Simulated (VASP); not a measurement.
# Re (Cmce) in VASP: single point with PBEsol

Aim: the single point of Re with PBEsol.

All numbers are computed with VASP 6.6.1; they aren't measurements. Logs are shortened: lines on timing, memory, paths and dates and some standing lists are left out, and cuts for length are marked.

**1. The cell of the first run**

It takes space group Cmce (No. 64, orthorhombic). Conventional cell: a = 3.091 Å, b = 9.804 Å, c = 4.090 Å, α = 90.00°, β = 90.00°, γ = 90.00°. Within 2.7 Å of Re (site symmetry m) lie 3 Re at 2.02 to 2.06 Å.

**2. Single point, PBEsol**

Input file INCAR:

```
SYSTEM = Re
ALGO = Normal
EDIFF = 1E-6
ENCUT = 600
GGA = PS
GGA_COMPAT = .FALSE.
ISIF = 2
ISMEAR = 0
LASPH = .TRUE.
LCHARG = .TRUE.
LELF = .TRUE.
LREAL = .FALSE.
LVHAR = .TRUE.
LWAVE = .FALSE.
NBANDS = 22
NELM = 120
PREC = Accurate
SIGMA = 0.1
```

Input file KPOINTS:

```
k-points
0
G
  6 6 4
  0 0 0
```

Input file POSCAR:

```
Re
1.0
    1.5452606492     -4.9018842347      0.0000000000
    1.5452606492      4.9018842347      0.0000000000
    0.0000000000      0.0000000000      4.0895719901
Re
4
Direct
    0.0980000000      0.9020000000      0.9100000000
    0.5980000000      0.4020000000      0.5900000000
    0.9020000000      0.0980000000      0.0900000000
    0.4020000000      0.5980000000      0.4100000000
```

Potentials or basis: VASP PAW PBE potentials, release 64 (Re).

Command:

```console
cat potpaw_PBE.64/Re/POTCAR > POTCAR
mpirun -np 1 vasp_std > vasp.out
```

OUTCAR:

```text
SYSTEM = Re
   EDIFF = 1E-6
   ENCUT = 600
   GGA = PS
   ISIF = 2
   ISMEAR = 0
   LASPH = .TRUE.
   LREAL = .FALSE.
   NELM = 120
   PREC = Accurate

 ion  position               nearest neighbor table
   1  0.098  0.902  0.910-   2 2.02   2 2.02   3 2.06   2 3.18   2 3.18   4 3.20   4 3.20   4 3.20
                             4 3.20   3 3.44   3 3.44
   2  0.598  0.402  0.590-   1 2.02   1 2.02   4 2.06   1 3.18   1 3.18   3 3.20   3 3.20   3 3.20
                             3 3.20   4 3.44   4 3.44
   3  0.902  0.098  0.090-   4 2.02   4 2.02   1 2.06   4 3.18   4 3.18   2 3.20   2 3.20   2 3.20
                             2 3.20   1 3.44   1 3.44
   4  0.402  0.598  0.410-   3 2.02   3 2.02   2 2.06   3 3.18   3 3.18   1 3.20   1 3.20   1 3.20
                             1 3.20   2 3.44   2 3.44

  LATTYP: Found a base centered orthorhombic cell.
 ALAT       =     3.0905212984
 B/A-ratio  =     3.1722054381
 C/A-ratio  =     1.3232628399

  Lattice vectors:

 A1 = (   1.5452606492,  -4.9018842347,   0.0000000000)
 A2 = (   1.5452606492,   4.9018842347,   0.0000000000)
 A3 = (   0.0000000000,   0.0000000000,   4.0895719901)

Analysis of symmetry for initial positions (statically):
=====================================================================
 Subroutine PRICEL returns:
 Original cell was already a primitive cell.

 Routine SETGRP: Setting up the symmetry group for a
 base centered orthorhombic supercell.

 Subroutine GETGRP returns: Found  8 space group operations
 (whereof  4 operations were pure point group operations)
 out of a pool of  8 trial point group operations.

The static configuration has the point symmetry C_2h.
 The point group associated with its full space group is D_2h.

Analysis of symmetry for dynamics (positions and initial velocities):
=====================================================================
 Subroutine PRICEL returns:
 Original cell was already a primitive cell.

 Routine SETGRP: Setting up the symmetry group for a
 base centered orthorhombic supercell.

 Subroutine GETGRP returns: Found  8 space group operations
 (whereof  4 operations were pure point group operations)
 out of a pool of  8 trial point group operations.

The dynamic configuration has the point symmetry C_2h.
 The point group associated with its full space group is D_2h.

 Subroutine INISYM returns: Found  8 space group operations
 (whereof  4 operations are pure point group operations),
 and found     1 'primitive' translations

----------------------------------------------------------------------------------------
[... 100 lines left out ...]
   NSW    =      0    number of steps for IOM
   IBRION =     -1    ionic relax: 0-MD 1-quasi-New 2-CG
   NFREE  =      0    steps in history (QN), initial steepest desc. (CG)
   ISIF   =      2    stress and relaxation
   ISYM   =      2    0-nonsym 1-usesym 2-fastsym
   POTIM  = 0.5000    time-step for ionic-motion
   TEBEG  =    0.0;   TEEND  =   0.0 temperature during run
   PSTRESS=    0.0 pullay stress
   NELECT =      28.0000    total number of electrons
   NUPDOWN=      -1.0000    fix difference up-down
   EMIN   =  10.00;   EMAX   =-10.00  energy-range for DOS
   EFERMI =   0.00;   METHOD = LEGACY
   ISMEAR =     0;   SIGMA  =   0.10  broadening in eV -4-tet -1-fermi 0-gaus
   EFERMI_NEDOS =   21; number of points for ismear=-14 and -15
   IALGO  =     38    algorithm
   IMIX   =      4    mixing-type and parameters
     AMIX     =   0.40;   BMIX     =  1.00
     AMIX_MAG =   1.60;   BMIX_MAG =  1.00
  volume/ion in A,a.u.               =      15.49       104.52
  Fermi-wavevector in a.u.,A,eV,Ry     =   1.256329  2.374117 21.474917  1.578362
  Thomas-Fermi vector in A             =   2.390042
   LORBIT       =      0    0 simple, 1 ext, 2 COOP (PROOUT), +10 PAW based schemes
   GGA     = PS    functional components
   LHFCALC =     F    Hartree Fock is set to
   AEXX    =    0.0000 exact exchange contribution
   IVDW    =     0    specifies the selected vdW correction
   LEPSILON=     F    determine dielectric tensor
   LRPA    =     F    only Hartree local field effects (RPA)
 non-spin polarized calculation
 Gauss-broadening in eV      SIGMA  =   0.10
  energy-cutoff  :      600.00
  volume of cell :       61.95
 maximum number of plane-waves:      2096
 NGX is ok and might be reduce to    42

 number of electron      28.0000000 magnetization

 Free energy of the ion-electron system (eV)
  ---------------------------------------------------
  ext. energy  EPLUGINS =         0.00000000
  ---------------------------------------------------
  free energy    TOTEN  =       -35.72701122 eV

  energy without entropy =      -35.72018800  energy(sigma->0) =      -35.72359961

 E-fermi :   7.5066     XC(G=0): -13.0060

 val. band max:        7.5063282760   @ k =  -0.3333   0.3333   0.0000
 cond. band min:       7.5165162594   @ k =   0.1667   0.1667   0.5000
 fundamental gap:      0.0101879834
 Fermi energy:         7.5065553379

 k-point     1 :       0.0000    0.0000    0.0000
  band No.  band energies     occupation
      1      -1.8445      2.00000
      2      -0.7795      2.00000
      3      -0.0240      2.00000
      4       0.7350      2.00000
      5       1.1203      2.00000
      6       1.5282      2.00000
[... 589 lines left out ...]
     21      13.2874      0.00000
     22      13.4169      0.00000

 [... further k-points ...]

------------------------ aborting loop because EDIFF is reached ----------------------------------------

  FORCE on cell =-STRESS in cart. coord.  units (eV):
  Direction    XX          YY          ZZ          XY          YZ          ZX
  --------------------------------------------------------------------------------------
  -------------------------------------------------------------------------------------
  Total       62.6600911     44.7580158     54.8366539      0.0000000     -0.0000000      0.0000000
  in kB     1620.4250759   1157.4673751   1418.1066050      0.0000000     -0.0000000      0.0000000
  external PRESSURE =    1398.6663520 kB  Pullay stress =       0.0000000 kB

 VOLUME and BASIS-vectors are now :
 -----------------------------------------------------------------------------
  energy-cutoff  :      600.00
  volume of cell :       61.95
      direct lattice vectors                 reciprocal lattice vectors
     1.545260649 -4.901884235  0.000000000     0.323570008 -0.102001593  0.000000000
     1.545260649  4.901884235  0.000000000     0.323570008  0.102001593  0.000000000
     0.000000000  0.000000000  4.089571990     0.000000000  0.000000000  0.244524366

 POSITION                                       TOTAL-FORCE (eV/Angst)
 -----------------------------------------------------------------------------------
      1.54526      3.94111      3.72151         0.000000    -13.528125     13.173549
      1.54526     -0.96077      2.41285         0.000000    -13.528125    -13.173549
      1.54526     -3.94111      0.36806         0.000000     13.528125    -13.173549
      1.54526      0.96077      1.67672         0.000000     13.528125     13.173549
 -----------------------------------------------------------------------------------
    total drift:                               -0.000000     -0.000000     -0.000000

  FREE ENERGIE OF THE ION-ELECTRON SYSTEM (eV)
  ---------------------------------------------------
  free  energy   TOTEN  =       -35.7270112218 eV

  energy  without entropy=      -35.7201879986  energy(sigma->0) =      -35.72359961
```

Run time: 1.7 min. Hardware: 1 thread of Intel Xeon 8481C, shared host; peak memory 0.26 GiB.

What came out:

```
Free energy            : -35.7270 eV
Pressure               : 139.9 GPa
Largest force          : 18.883 eV/Å
Band gap on the k mesh : zero (bands 14 and 15 overlap by 1.24 eV)
```

Forces in eV/Å, atoms in the order of the input:
```
Re    0.000 -13.528  13.174
Re    0.000 -13.528 -13.174
Re    0.000  13.528 -13.174
Re    0.000  13.528  13.174
```

Stress tensor (GPa, compression positive):
```
162.04   0.00   0.00
  0.00 115.75   0.00
  0.00   0.00 141.81
```

Caveat: the k points lie up to 0.38 Å⁻¹ apart, too coarse for converged energies and pressures of a metal; atoms lie so close that the PAW spheres overlap strongly, which falsifies energies and pressures; the PAW data sets were made with another functional, which shifts forces and pressure a little; spin-orbit coupling is left out, which moves the levels of the heavy elements.
